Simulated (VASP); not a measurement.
Input of a VASP 6.6.1 run:

INCAR

```
ALGO = Normal ; EDIFF = 1E-7
EDIFFG = -0.01 ; ENCUT = 600
GGA_COMPAT = F ; IBRION = 2
ISIF = 3 ; ISMEAR = 0
LASPH = T ; LCHARG = F
LREAL = F ; LWAVE = F
NELM = 120 ; NELMIN = 4
NSW = 80 ; PREC = Accurate
SIGMA = 0.05
```

Contents of KPOINTS:

```
k-points
0
Gamma
  5 5 5
```

The input POSCAR:

```
Re3Au
1.0
    3.9350000000      0.0000000000      0.0000000000
    0.0000000000      3.9350000000      0.0000000000
    0.0000000000      0.0000000000      3.9350000000
Re Au
3 1
Direct
    0.0000000000      0.0000000000      0.0000000000
    0.0000000000      0.5000000000      0.5000000000
    0.5000000000      0.0000000000      0.5000000000
    0.5000000000      0.5000000000      0.0000000000
```

Potentials or basis: VASP PAW LDA potentials, release 64 (Re, Au).

The run is started by

```console
$ cat potpaw_LDA.64/Re/POTCAR potpaw_LDA.64/Au/POTCAR > POTCAR
$ mpirun -np 1 vasp_std > vasp.out
```

Q: Estimate the relaxed cell.

A: a = 3.884 Å, b = 3.884 Å, c = 3.884 Å, α = 90.00°, β = 90.00°, γ = 90.00°.

Q: Predict the band gap on the k mesh.

A: Zero (bands 16 and 17 overlap by 2.20 eV).

Q: Estimate the space group after relaxing (to 0.1 Å).

A: Pm-3m (No. 221).

Q: Predict the relaxed volume.

A: 14.64 Å³/atom.

The path:
```csv
step,energy change (eV),largest force (eV/Å),pressure (GPa),volume (Å³)
1,0.0000,0.0000,-13.15,60.93
2,1.5822,0.0000,77.15,50.56
3,-0.0992,0.0000,-0.94,58.74
4,-0.0996,0.0000,-0.20,58.62
5,-0.0997,0.0000,0.09,58.58
```

Caveat: spin-orbit coupling is left out, which moves the levels of the heavy elements.

Cost: the LDA cell relaxation behind this (4 atoms in its input) took 63 s on one MPI rank of Intel Xeon 8481C. The host was shared with other jobs, which can slow a run.
